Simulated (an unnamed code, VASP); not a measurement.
LaTlS2: VASP beside the unnamed code

```xyz
4
Lattice="4.2818 0.0000 0.0000 0.0000 4.2818 0.0000 0.0000 0.0000 5.9413" Properties=species:S:1:pos:R:3 pbc="T T T"
Tl    0.0000    0.0000    0.0000
S     0.0000    0.0000    2.9706
S     2.1409    2.1409    0.0000
La    2.1409    2.1409    2.9706
```

Alike in both runs: task single point; functional PBE-based screened hybrid with a share of 0.3 of exact exchange and HFSCREEN = 0.2078; k mesh 4 × 4 × 2; occupations fermi-dirac, width 0.02 eV; no spin polarisation.

|  | VASP | unnamed code |
| --- | --- | --- |
| version | VASP 6.6.1 | unnamed code |
| potentials or method | VASP PAW PBE potentials, release 64 (Tl_d, S, La) | plane waves |
| plane-wave cutoff (eV) | 400 | 420 |
| valence electrons in the cell | 36 | 36 |

|  | VASP | unnamed code | unnamed code less VASP |
| --- | --- | --- | --- |
| pressure (GPa) | 0.3 | 0.5 | +0.15 |

VASP's potentials were made for PBE, not for PBE-based screened hybrid. The unnamed code's warnings: filled band counts differ across k points, stress exchange threshold loose, stress scf threshold loose.

The k mesh is coarse, so the values compare programs but aren't converged. Neither program's run includes spin-orbit coupling.

Cost of the runs:

|  | VASP | unnamed code |
| --- | --- | --- |
| wall time | not given | 24 s |
| run on | 1 core | 4 threads |
| processor | Intel Xeon 8259CL | Arm Neoverse V1 |
| launch command | `mpirun -np 1 vasp_std > vasp.out` | `dft run input.yaml --threads 4 --pin off --max-ram 3686MiB --backend cpu --events-out ev --progress --plain --runs-dir out` |

Each time is that of a single run on a host shared with other jobs, which can slow it. A run may also have computed things that aren't shown. The unnamed code was a development build.
